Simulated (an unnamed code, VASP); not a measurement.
## Be2Pd in VASP and in the unnamed code

```
CELL_PARAMETERS angstrom
3.84200 0.00000 0.00000
0.00000 3.84200 0.00000
0.00000 0.00000 2.64955
ATOMIC_POSITIONS crystal
Be 0.50000 0.00000 0.00000
Be 0.00000 0.50000 0.00000
Pd 0.00000 0.00000 0.50000
```

Alike in both runs: functional PBE; k mesh 12 × 12 × 18; occupations gaussian, width 0.1 eV; no spin polarisation.

The unnamed code relaxed the structure, and its values are those at the end. VASP's run is a single point on that final structure, the one shown.

```csv
,VASP,unnamed code
version,VASP 6.6.1,unnamed code
potentials or method,"VASP PAW PBE potentials, release 64 (Be, Pd)","scalar-relativistic, plane waves, PAW"
plane-wave cutoff (eV),520,420
valence electrons in the cell,14,22
```

```csv
,VASP,unnamed code,unnamed code less VASP
gap on the k mesh at the Fermi level (eV),none,none,-
pressure (GPa),0.0,0.0,+0.04
```

A gap of «none» marks a metal or a gap that the smearing closes. VASP's potentials hold 14 valence electrons a cell and the unnamed code's 22, so a difference there can come from the potentials and not from the codes.

How long it took:

|  | VASP | unnamed code |
| --- | --- | --- |
| wall time | not given | 16 s |
| run on | 1 core | 1 thread |
| processor | AMD EPYC 7R43 (Zen 3) | Intel Xeon 6975P-C (Granite Rapids) |
| launch command | `mpirun -np 1 vasp_std > vasp.out` | `dft run input.yaml --threads 1 --pin off --max-ram 2560MiB --backend cpu --events-out ev --progress --plain --runs-dir out` |

Each time is that of a single run on a shared host, so it is rough. The unnamed code's time covers its whole relaxation, of 3 steps. The unnamed code was a development build.
